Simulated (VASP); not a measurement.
# AlNi (NiAs type) (P6_3/mmc) in VASP: relaxation of shape and atoms at fixed volume with PBE

Aim: the relaxation of shape and atoms at fixed volume of AlNi (NiAs type) with PBE.

All numbers are computed with VASP 6.6.1; they aren't measurements. Logs are shortened: lines on timing, memory, paths and dates and some standing lists are left out, and cuts for length are marked.

## (1) The cell of the first run

The structure is hexagonal, space group P6_3/mmc (No. 194). The conventional cell has a = 3.465 Å, b = 3.465 Å, c = 4.815 Å, α = 90.00°, β = 90.00°, γ = 120.00°. Ni (site symmetry -3m) has 6 Al at 2.33 Å and 2 Ni at 2.41 Å within 3.1 Å. Within 3.2 Å of Al (site symmetry -6m2) lie 6 Ni at 2.33 Å and 6 Al at 3.13 Å.

## (2) Relaxation of shape and atoms at fixed volume, PBE

Contents of INCAR:

```
PREC = Accurate
ENCUT = 600
EDIFF = 1E-6
ISMEAR = -1
SIGMA = 0.1
LREAL = False
LASPH = True
NELM = 60
ALGO = Normal
ISIF = 4
LWAVE = False
LCHARG = False
GGA = PE
IBRION = 2
NSW = 50
EDIFFG = -0.005
```

Contents of KPOINTS:

```
Automatic mesh
0
Gamma
  11 11 7
```

Contents of POSCAR:

```
AlNi
1.0
    3.4651213619      0.0000000000      0.0000000000
   -1.7325606809      3.0008831266      0.0000000000
    0.0000000000      0.0000000000      4.8152310363
Ni Al
2 2
Direct
    0.0000000000      0.0000000000      0.0000000000
    0.0000000000      0.0000000000      0.5000000000
    0.3333333333      0.6666666667      0.2500000000
    0.6666666667      0.3333333333      0.7500000000
```

Potentials or basis: VASP PAW PBE potentials, release 64 (Ni, Al).

Command:

```
> cat potpaw_PBE.64/Ni/POTCAR potpaw_PBE.64/Al/POTCAR > POTCAR
> mpirun -np 1 vasp_std > vasp.out
```

OUTCAR:

```text
PREC = Accurate
   ENCUT = 600
   EDIFF = 1E-6
   ISMEAR = -1
   LREAL = False
   LASPH = True
   NELM = 60
   ISIF = 4
   GGA = PE
   IBRION = 2
   NSW = 50
   EDIFFG = -0.005

 ion  position               nearest neighbor table
   1  0.000  0.000  0.000-   3 2.33   4 2.33   3 2.33   4 2.33   4 2.33   3 2.33   2 2.41   2 2.41

   2  0.000  0.000  0.500-   3 2.33   4 2.33   3 2.33   4 2.33   4 2.33   3 2.33   1 2.41   1 2.41

   3  0.333  0.667  0.250-   1 2.33   2 2.33   1 2.33   2 2.33   1 2.33   2 2.33   4 3.13   4 3.13
                             4 3.13   4 3.13   4 3.13   4 3.13
   4  0.667  0.333  0.750-   1 2.33   2 2.33   1 2.33   2 2.33   1 2.33   2 2.33   3 3.13   3 3.13
                             3 3.13   3 3.13   3 3.13   3 3.13

  LATTYP: Found a hexagonal cell.
 ALAT       =     3.4651213619
 C/A-ratio  =     1.3896283949

  Lattice vectors:

 A1 = (   3.4651213619,   0.0000000000,   0.0000000000)
 A2 = (  -1.7325606809,   3.0008831266,   0.0000000000)
 A3 = (   0.0000000000,   0.0000000000,   4.8152310363)

Analysis of symmetry for initial positions (statically):
=====================================================================
 Subroutine PRICEL returns:
 Original cell was already a primitive cell.

 Routine SETGRP: Setting up the symmetry group for a
 hexagonal supercell.

 Subroutine GETGRP returns: Found 24 space group operations
 (whereof 12 operations were pure point group operations)
 out of a pool of 24 trial point group operations.

The static configuration has the point symmetry D_3d.
 The point group associated with its full space group is D_6h.

Analysis of symmetry for dynamics (positions and initial velocities):
=====================================================================
 Subroutine PRICEL returns:
 Original cell was already a primitive cell.

 Routine SETGRP: Setting up the symmetry group for a
 hexagonal supercell.

 Subroutine GETGRP returns: Found 24 space group operations
 (whereof 12 operations were pure point group operations)
 out of a pool of 24 trial point group operations.

The dynamic configuration has the point symmetry D_3d.
 The point group associated with its full space group is D_6h.

 Subroutine INISYM returns: Found 24 space group operations
 (whereof 12 operations are pure point group operations),
 and found     1 'primitive' translations

----------------------------------------------------------------------------------------

                                     Primitive cell

  volume of cell :      50.0708

  direct lattice vectors                    reciprocal lattice vectors
     3.465121362  0.000000000  0.000000000     0.288590181  0.166617619  0.000000000
    -1.732560681  3.000883127  0.000000000     0.000000000  0.333235237  0.000000000
     0.000000000  0.000000000  4.815231036     0.000000000  0.000000000  0.207674355

  length of vectors
     3.465121362  3.465121362  4.815231036     0.333235237  0.333235237  0.207674355

  position of ions in fractional coordinates (direct lattice)
     0.000000000  0.000000000  0.000000000
     0.000000000  0.000000000  0.500000000
     0.333333333  0.666666667  0.250000000
     0.666666667  0.333333333  0.750000000

  ion indices of the primitive-cell ions
   primitive index   ion index
                 1           1
                 2           2
                 3           3
                 4           4

----------------------------------------------------------------------------------------

 KPOINTS: Automatic mesh

Automatic generation of k-mesh.
 Grid dimensions read from file:
 generate k-points for:   11   11    7

 Generating k-lattice:

  Cartesian coordinates                     Fractional coordinates (reciprocal lattice)
     0.026235471  0.015147056  0.000000000     0.090909091  0.000000000  0.000000000
     0.000000000  0.030294112  0.000000000     0.000000000  0.090909091  0.000000000
     0.000000000  0.000000000  0.029667765     0.000000000  0.000000000  0.142857143

  Length of vectors
     0.030294112  0.030294112  0.029667765

  Shift w.r.t. Gamma in fractional coordinates (k-lattice)
     0.000000000  0.000000000  0.000000000

 Subroutine IBZKPT returns following result:
 ===========================================

 Found     64 irreducible k-points:

 Following reciprocal coordinates:
            Coordinates               Weight
  0.000000  0.000000  0.000000      1.000000
  0.090909  0.000000  0.000000      6.000000
  0.181818  0.000000  0.000000      6.000000
  0.272727  0.000000  0.000000      6.000000
  0.363636  0.000000  0.000000      6.000000
  0.454545  0.000000  0.000000      6.000000
[... 16 lines left out ...]
  0.090909  0.090909  0.142857     12.000000
  0.181818  0.090909  0.142857     24.000000
 [... further k-points ...]
   k-points           NKPTS =     64   k-points in BZ     NKDIM =     64   number of bands    NBANDS=     17
   number of dos      NEDOS =    301   number of ions     NIONS =      4
   total plane-waves  NPLWV =  31360
   dimension x,y,z NGX =    28 NGY =   28 NGZ =   40
   dimension x,y,z NGXF=    56 NGYF=   56 NGZF=   80
   ions per type =               2   2
   NGX,Y,Z   is equivalent  to a cutoff of  13.43, 13.43, 13.81 a.u.
   NGXF,Y,Z  is equivalent  to a cutoff of  26.87, 26.87, 27.62 a.u.
 SYSTEM =  unknown system
   PREC   = accura    normal or accurate (medium, high low for compatibility)
   ISTART =      0    job   : 0-new  1-cont  2-samecut
   ICHARG =      2    charge: 1-file 2-atom 10-const
   ISPIN  =      1    spin polarized calculation?
   LNONCOLLINEAR =      F non collinear calculations
   LSORBIT =      F    spin-orbit coupling
   LASPH  =      T    aspherical Exc in radial PAW
   ENCUT  =  600.0 eV  44.10 Ry    6.64 a.u.   6.92  6.92  9.62*2*pi/ulx,y,z
   NELM   =     60;   NELMIN=  2; NELMDL= -5     # of ELM steps
   EDIFF  = 0.1E-05   stopping-criterion for ELM
   LREAL  =      F    real-space projection
   EDIFFG = -.5E-02   stopping-criterion for IOM
   NSW    =     50    number of steps for IOM
   IBRION =      2    ionic relax: 0-MD 1-quasi-New 2-CG
   NFREE  =      1    steps in history (QN), initial steepest desc. (CG)
   ISIF   =      4    stress and relaxation
   ISYM   =      2    0-nonsym 1-usesym 2-fastsym
   POTIM  = 0.5000    time-step for ionic-motion
   TEBEG  =    0.0;   TEEND  =   0.0 temperature during run
   PSTRESS=    0.0 pullay stress
   NELECT =      26.0000    total number of electrons
   NUPDOWN=      -1.0000    fix difference up-down
   EMIN   =  10.00;   EMAX   =-10.00  energy-range for DOS
   EFERMI =   0.00;   METHOD = LEGACY
   ISMEAR =    -1;   SIGMA  =   0.10  broadening in eV -4-tet -1-fermi 0-gaus
   EFERMI_NEDOS =   21; number of points for ismear=-14 and -15
   IALGO  =     38    algorithm
   IMIX   =      4    mixing-type and parameters
     AMIX     =   0.40;   BMIX     =  1.00
     AMIX_MAG =   1.60;   BMIX_MAG =  1.00
  volume/ion in A,a.u.               =      12.52        84.47
  Fermi-wavevector in a.u.,A,eV,Ry     =   1.315844  2.486585 23.557744  1.731445
  Thomas-Fermi vector in A             =   2.445998
   LORBIT       =      0    0 simple, 1 ext, 2 COOP (PROOUT), +10 PAW based schemes
   GGA     = PE    functional components
   LHFCALC =     F    Hartree Fock is set to
   AEXX    =    0.0000 exact exchange contribution
   IVDW    =     0    specifies the selected vdW correction
   LEPSILON=     F    determine dielectric tensor
   LRPA    =     F    only Hartree local field effects (RPA)
 conjugate gradient relaxation of ions
 non-spin polarized calculation
  energy-cutoff  :      600.00
  volume of cell :       50.07
 maximum number of plane-waves:      1685
 NGX is ok and might be reduce to    28

--------------------------------------- Ionic step        1  -------------------------------------------

 number of electron      26.0000024 magnetization

 Free energy of the ion-electron system (eV)
  ---------------------------------------------------
  ext. energy  EPLUGINS =         0.00000000
  ---------------------------------------------------
  free energy    TOTEN  =       -19.38943030 eV

  energy without entropy =      -19.34449662  energy(sigma->0) =      -19.36696346

------------------------ aborting loop because EDIFF is reached ----------------------------------------

  FORCE on cell =-STRESS in cart. coord.  units (eV):
  Direction    XX          YY          ZZ          XY          YZ          ZX
  --------------------------------------------------------------------------------------
  -------------------------------------------------------------------------------------
  Total        5.9206012      5.9206012      7.1131401      0.0000000      0.0000000      0.0000000
  in kB      189.4487446    189.4487446    227.6078750      0.0000000      0.0000000      0.0000000
  external PRESSURE =     202.1684547 kB  Pullay stress =       0.0000000 kB
[... 99 lines left out ...]
  energy  without entropy=      -19.3544391446  energy(sigma->0) =      -19.37837903

--------------------------------------- Ionic step        4  -------------------------------------------

 number of electron      26.0000001 magnetization

 Free energy of the ion-electron system (eV)
  ---------------------------------------------------
  ext. energy  EPLUGINS =         0.00000000
  ---------------------------------------------------
  free energy    TOTEN  =       -19.40233520 eV

  energy without entropy =      -19.35457701  energy(sigma->0) =      -19.37845611

 E-fermi :   9.1001     XC(G=0): -11.7179

 val. band max:        9.0817671405   @ k =   0.3636   0.2727   0.0000
 cond. band min:       9.1696369454   @ k =   0.3636   0.2727   0.2857
 fundamental gap:      0.0878698049
 Fermi energy:         9.1001097242

 k-point     1 :       0.0000    0.0000    0.0000
  band No.  band energies     occupation
      1      -1.3085      2.00000
      2       3.9019      2.00000
      3       4.7706      2.00000
      4       5.6501      2.00000
      5       5.8604      2.00000
      6       5.8604      2.00000
[... 9 lines left out ...]
     16      16.6287      0.00000
     17      16.6287      0.00000
[... 443 lines left out ...]
      1      -0.1924      2.00000
      2       3.6847      2.00000
      3       5.3192      2.00000
      4       5.6585      2.00000
      5       5.8337      2.00000
      6       5.9076      2.00000
[... 9 lines left out ...]
     16      14.5867      0.00000
     17      15.7069      0.00000

 [... further k-points ...]

------------------------ aborting loop because EDIFF is reached ----------------------------------------

  FORCE on cell =-STRESS in cart. coord.  units (eV):
  Direction    XX          YY          ZZ          XY          YZ          ZX
  --------------------------------------------------------------------------------------
  -------------------------------------------------------------------------------------
  Total        6.0789156      6.0789156      6.0806796      0.0000000     -0.0000000      0.0000000
  in kB      194.5145233    194.5145233    194.5709704      0.0000000     -0.0000000      0.0000000
  external PRESSURE =     194.5333390 kB  Pullay stress =       0.0000000 kB
[... 19 lines left out ...]
  FREE ENERGIE OF THE ION-ELECTRON SYSTEM (eV)
  ---------------------------------------------------
  free  energy   TOTEN  =       -19.4023351998 eV

  energy  without entropy=      -19.3545770136  energy(sigma->0) =      -19.37845611

 reached required accuracy - stopping structural energy minimisation
```

Run time: 98 s. Hardware: 1 thread of AMD EPYC 9R45 (Zen 5), shared host; peak memory 0.19 GiB.

Results:

| Item | Value |
| --- | --- |
| Free energy | -19.4023 eV |
| Energy gained by relaxing | 3.2 meV/atom |
| Ionic steps | 4 |
| Pressure after relaxing | 19.5 GPa |
| Band gap on the k mesh | zero (bands 13 and 14 overlap by 4.78 eV) |

The path:
```csv
step,energy change (eV),largest force (eV/Å),pressure (GPa),volume (Å³)
1,0.0000,0.0000,20.22,50.07
2,-0.0088,0.0000,19.97,50.07
3,-0.0129,0.0000,19.54,50.07
4,-0.0129,0.0000,19.45,50.07
```

Final structure:
```yaml
crystal:
  lattice:
    - [3.42642, 0.00000, 0.00000]
    - [-1.71321, 2.96737, 0.00000]
    - [0.00000, 0.00000, 4.92461]
  atoms:
    - { symbol: Ni, position: [0.00000, 0.00000, 0.00000] }
    - { symbol: Ni, position: [0.00000, 0.00000, 0.50000] }
    - { symbol: Al, position: [0.33333, 0.66667, 0.25000] }
    - { symbol: Al, position: [0.66667, 0.33333, 0.75000] }
```

Levels at points of the mesh, in eV from the Fermi level:
```
           k point  band 10  band 11  band 12  band 13  band 14  band 15  band 16  band 17
(0.00, 0.00, 0.00)    -2.33    -1.28    -1.28     0.71     4.81     4.81     7.53     7.53
```

The gap in the log of VASP goes by the Fermi energy; the results here count the filled bands.